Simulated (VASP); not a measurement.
# MoS2 (P6_3/mmc) in VASP: single point with PBE

Aim: the single point of MoS2 with PBE.

Program: VASP 6.6.1. These are calculated values, not measurements. Logs are shortened: lines on timing, memory, paths and dates and some standing lists are left out, and cuts for length are marked.

## Step 1: The cell of the first run

Symmetry: P6_3/mmc, No. 194, hexagonal system. The conventional cell has a = 3.185 Å, b = 3.185 Å, c = 14.808 Å, α = 90.00°, β = 90.00°, γ = 120.00°. Within 3.2 Å of Mo (site symmetry -6m2) lie 6 S at 2.41 Å and 6 Mo at 3.19 Å. S (site symmetry 3m) has 3 Mo at 2.41 Å and 7 S at 3.13 to 3.19 Å within 3.2 Å.

## Step 2: Single point, PBE

INCAR

```
SYSTEM = MoS2
ALGO     = Normal         ! electronic algorithm
EDIFF    = 1E-6           ! SCF threshold, eV
ENCUT    = 500            ! plane-wave cutoff, eV
GGA      = PE             ! functional
GGA_COMPAT= .False.      
ISIF     = 2              ! what is computed and relaxed
ISMEAR   = 0              ! smearing method
LASPH    = .True.         ! aspherical terms in the spheres
LCHARG   = .False.        ! write CHGCAR
LREAL    = .False.        ! projectors in reciprocal space
LWAVE    = .False.        ! write WAVECAR
NBANDS   = 35             ! bands
NELM     = 120            ! most SCF steps
PREC     = Accurate       ! precision mode
SIGMA    = 0.01           ! smearing width, eV
```

KPOINTS

```
k-points
0
Gamma
  12 12 2
  0 0 0
```

POSCAR

```
MoS2
1.0
    3.1850687516      0.0000000029      0.0000000000
   -1.5925343783      2.7583504502      0.0000000000
    0.0000000000      0.0000000000     14.8079759480
Mo S
2 4
Direct
    0.6666666667      0.3333333333      0.2500000000
    0.3333333333      0.6666666667      0.7500000000
    0.6666666667      0.3333333333      0.6444802123
    0.3333333333      0.6666666667      0.3555197877
    0.6666666667      0.3333333333      0.8555197877
    0.3333333333      0.6666666667      0.1444802123
```

Potentials or basis: VASP PAW PBE potentials, release 64 (Mo_sv, S).

On the command line:

```console
$ cat potpaw_PBE.64/Mo_sv/POTCAR potpaw_PBE.64/S/POTCAR > POTCAR
$ mpirun -np 1 vasp_std > vasp.out
```

OUTCAR:

```text
SYSTEM = MoS2
   EDIFF = 1E-6
   ENCUT = 500
   GGA = PE
   ISIF = 2
   ISMEAR = 0
   LASPH = .True.
   LREAL = .False.
   NELM = 120
   PREC = Accurate

 ion  position               nearest neighbor table
   1  0.667  0.333  0.250-   4 2.41   6 2.41   4 2.41   6 2.41   4 2.41   6 2.41
   2  0.333  0.667  0.750-   3 2.41   5 2.41   3 2.41   5 2.41   3 2.41   5 2.41
   3  0.667  0.333  0.644-   2 2.41   2 2.41   2 2.41
   4  0.333  0.667  0.356-   1 2.41   1 2.41   1 2.41
   5  0.667  0.333  0.856-   2 2.41   2 2.41   2 2.41
   6  0.333  0.667  0.144-   1 2.41   1 2.41   1 2.41

  LATTYP: Found a hexagonal cell.
 ALAT       =     3.1850687516
 C/A-ratio  =     4.6491856543

  Lattice vectors:

 A1 = (   3.1850687516,   0.0000000029,   0.0000000000)
 A2 = (  -1.5925343783,   2.7583504502,   0.0000000000)
 A3 = (   0.0000000000,   0.0000000000,  14.8079759480)

Analysis of symmetry for initial positions (statically):
=====================================================================
 Subroutine PRICEL returns:
 Original cell was already a primitive cell.

 Routine SETGRP: Setting up the symmetry group for a
 hexagonal supercell.

 Subroutine GETGRP returns: Found 24 space group operations
 (whereof 12 operations were pure point group operations)
 out of a pool of 24 trial point group operations.

The static configuration has the point symmetry D_3d.
 The point group associated with its full space group is D_6h.

Analysis of symmetry for dynamics (positions and initial velocities):
=====================================================================
 Subroutine PRICEL returns:
 Original cell was already a primitive cell.

 Routine SETGRP: Setting up the symmetry group for a
 hexagonal supercell.

 Subroutine GETGRP returns: Found 24 space group operations
 (whereof 12 operations were pure point group operations)
 out of a pool of 24 trial point group operations.

The dynamic configuration has the point symmetry D_3d.
 The point group associated with its full space group is D_6h.

 Subroutine INISYM returns: Found 24 space group operations
 (whereof 12 operations are pure point group operations),
 and found     1 'primitive' translations

----------------------------------------------------------------------------------------

                                     Primitive cell

[... 94 lines left out ...]
   LSORBIT =      F    spin-orbit coupling
   LASPH  =      T    aspherical Exc in radial PAW
   ENCUT  =  500.0 eV  36.75 Ry    6.06 a.u.   5.81  5.81 27.00*2*pi/ulx,y,z
   NELM   =    120;   NELMIN=  2; NELMDL= -5     # of ELM steps
   EDIFF  = 0.1E-05   stopping-criterion for ELM
   LREAL  =      F    real-space projection
   EDIFFG = 0.1E-04   stopping-criterion for IOM
   NSW    =      0    number of steps for IOM
   IBRION =     -1    ionic relax: 0-MD 1-quasi-New 2-CG
   NFREE  =      0    steps in history (QN), initial steepest desc. (CG)
   ISIF   =      2    stress and relaxation
   ISYM   =      2    0-nonsym 1-usesym 2-fastsym
   POTIM  = 0.5000    time-step for ionic-motion
   TEBEG  =    0.0;   TEEND  =   0.0 temperature during run
   PSTRESS=    0.0 pullay stress
   NELECT =      52.0000    total number of electrons
   NUPDOWN=      -1.0000    fix difference up-down
   EMIN   =  10.00;   EMAX   =-10.00  energy-range for DOS
   EFERMI =   0.00;   METHOD = LEGACY
   ISMEAR =     0;   SIGMA  =   0.01  broadening in eV -4-tet -1-fermi 0-gaus
   EFERMI_NEDOS =   21; number of points for ismear=-14 and -15
   IALGO  =     38    algorithm
   IMIX   =      4    mixing-type and parameters
     AMIX     =   0.40;   BMIX     =  1.00
     AMIX_MAG =   1.60;   BMIX_MAG =  1.00
  volume/ion in A,a.u.               =      21.68       146.32
  Fermi-wavevector in a.u.,A,eV,Ry     =   1.205928  2.278873 19.786433  1.454262
  Thomas-Fermi vector in A             =   2.341610
   LORBIT       =      0    0 simple, 1 ext, 2 COOP (PROOUT), +10 PAW based schemes
   GGA     = PE    functional components
   LHFCALC =     F    Hartree Fock is set to
   AEXX    =    0.0000 exact exchange contribution
   IVDW    =     0    specifies the selected vdW correction
   LEPSILON=     F    determine dielectric tensor
   LRPA    =     F    only Hartree local field effects (RPA)
 non-spin polarized calculation
 Gauss-broadening in eV      SIGMA  =   0.01
  energy-cutoff  :      500.00
  volume of cell :      130.10
 maximum number of plane-waves:      3328
 NGX is ok and might be reduce to    24

 number of electron      51.9999993 magnetization

 Free energy of the ion-electron system (eV)
  ---------------------------------------------------
  ext. energy  EPLUGINS =         0.00000000
  ---------------------------------------------------
  free energy    TOTEN  =       -43.71500611 eV

  energy without entropy =      -43.71500611  energy(sigma->0) =      -43.71500611

 E-fermi :   4.8511     XC(G=0):  -9.4409

 val. band max:        4.7874749828   @ k =   0.0000   0.0000   0.0000
 cond. band min:       6.2463119080   @ k =   0.3333   0.3333   0.0000
 fundamental gap:      1.4588369252
 Fermi energy:         4.8511496980

 k-point     1 :       0.0000    0.0000    0.0000
  band No.  band energies     occupation
      1     -56.2866      2.00000
      2     -56.2866      2.00000
      3     -30.4242      2.00000
      4     -30.4242      2.00000
      5     -30.2225      2.00000
      6     -30.2225      2.00000
[... 901 lines left out ...]
     34       8.6628      0.00000
     35      11.9929      0.00000

 [... further k-points ...]
[... 5 lines left out ...]
  --------------------------------------------------------------------------------------
  -------------------------------------------------------------------------------------
  Total       -0.0700899     -0.0700899     -0.1003922     -0.0000000     -0.0000000     -0.0000000
  in kB       -0.8631813     -0.8631813     -1.2363649     -0.0000000     -0.0000000     -0.0000000
  external PRESSURE =      -0.9875758 kB  Pullay stress =       0.0000000 kB

 VOLUME and BASIS-vectors are now :
 -----------------------------------------------------------------------------
  energy-cutoff  :      500.00
  volume of cell :      130.10
      direct lattice vectors                 reciprocal lattice vectors
     3.185068752  0.000000003  0.000000000     0.313964965  0.181267758  0.000000000
    -1.592534378  2.758350450  0.000000000    -0.000000000  0.362535514  0.000000000
     0.000000000  0.000000000 14.807975948     0.000000000  0.000000000  0.067531174

 POSITION                                       TOTAL-FORCE (eV/Angst)
 -----------------------------------------------------------------------------------
      1.59253      0.91945      3.70199         0.000000     -0.000000     -0.000000
     -0.00000      1.83890     11.10598        -0.000000      0.000000     -0.000000
      1.59253      0.91945      9.54345         0.000000      0.000000      0.010544
     -0.00000      1.83890      5.26453        -0.000000     -0.000000     -0.010544
      1.59253      0.91945     12.66852         0.000000      0.000000     -0.010544
     -0.00000      1.83890      2.13946        -0.000000     -0.000000      0.010544
 -----------------------------------------------------------------------------------
    total drift:                               -0.000000      0.000000     -0.000000

  FREE ENERGIE OF THE ION-ELECTRON SYSTEM (eV)
  ---------------------------------------------------
  free  energy   TOTEN  =       -43.7150061069 eV

  energy  without entropy=      -43.7150061069  energy(sigma->0) =      -43.71500611
```

stdout:

```text
POSCAR found type information on POSCAR MoS
 POSCAR found :  2 types and       6 ions
 scaLAPACK will be used
 LDA part: xc-table for (Slater+PW92), standard interpolation
 POSCAR, INCAR and KPOINTS ok, starting setup
 FFT: planning ... GRIDC
 FFT: planning ... GRID_SOFT
 FFT: planning ... GRID
 WAVECAR not read
 entering main loop
```

It took 2.4 min on 1 thread of Intel Xeon 8481C, shared host; peak memory 0.31 GiB.

Results:

| Quantity | Value |
| --- | --- |
| Free energy | -43.7150 eV |
| Pressure | -0.1 GPa |
| Largest force | 0.011 eV/Å |
| Band gap on the k mesh | 1.46 eV (least direct gap 1.67 eV) |

Forces in eV/Å, atoms in the order of the input:
```
Mo   0.000  0.000  0.000
Mo   0.000  0.000  0.000
S    0.000  0.000  0.011
S    0.000  0.000 -0.011
S    0.000  0.000 -0.011
S    0.000  0.000  0.011
```

Caveat: this functional lacks dispersion, which binds layers or chains, so the pressure and a relaxed spacing across them are unreliable. A k mesh can miss the band edges.
